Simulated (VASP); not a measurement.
Input of a VASP 6.6.1 run:

POSCAR

```
AlN
1.0
    3.1130000000      0.0000000000      0.0000000000
   -1.5565000000      2.6959370820      0.0000000000
    0.0000000000      0.0000000000      4.9810000000
Al N
2 2
Direct
    0.6666666667      0.3333333333      0.5000000000
    0.3333333333      0.6666666667      0.0000000000
    0.6666666667      0.3333333333      0.8800000000
    0.3333333333      0.6666666667      0.3800000000
```

The input INCAR.step1:

```
PREC = Accurate
ENCUT = 600
EDIFF = 1E-5
ISMEAR = -1
SIGMA = 0.05
LREAL = F
LASPH = T
NELM = 60
ALGO = Normal
LWAVE = T
LCHARG = F
GGA = PE
NBANDS = 16
KPAR = 4
```

File INCAR.step2:

```
PREC = Accurate
ENCUT = 600
EDIFF = 1E-6
ISMEAR = -1
SIGMA = 0.05
LREAL = F
LASPH = T
NELM = 60
ALGO = Normal
ISIF = 3
LWAVE = F
LCHARG = F
GGA = PE
LHFCALC = T
AEXX = 0.25
PRECFOCK = Normal
IBRION = 2
NSW = 60
EDIFFG = -0.01
ISTART = 1
KPAR = 4
```

KPOINTS

```
regular mesh
0
Gamma
  6 6 4
```

Potentials or basis: VASP PAW PBE potentials, release 64 (Al, N).

Run with:

```bash
$ cat potpaw_PBE.64/Al/POTCAR potpaw_PBE.64/N/POTCAR > POTCAR
$ cp INCAR.step1 INCAR
$ mpirun -np 4 vasp_std > vasp.out
$ cp INCAR.step2 INCAR
$ mpirun -np 4 vasp_std > vasp.out
```

**Question.** Predict the space group after relaxing (to 0.1 Å).

**Answer.** P6_3mc (No. 186).

**Question.** Estimate the band gap on the k mesh.

**Answer.** 6.36 eV.

**Question.** Estimate the relaxed cell.

**Answer.** a = 3.104 Å, b = 3.104 Å, c = 4.969 Å, α = 90.00°, β = 90.00°, γ = 120.00°.

Final structure:
```xyz
4
Lattice="3.1039 0.0000 0.0000 -1.5520 2.6881 0.0000 0.0000 0.0000 4.9686" Properties=species:S:1:pos:R:3 pbc="T T T"
Al    1.5520    0.8960    2.4795
Al    0.0000    1.7921    4.9638
N     1.5520    0.8960    4.3772
N     0.0000    1.7921    1.8928
```

Time and hardware: the PBE0 cell relaxation behind this (4 atoms in its input) needed 51 min (wall time) on 4 MPI ranks of AMD EPYC 9755. The host was shared, so the time is rough.
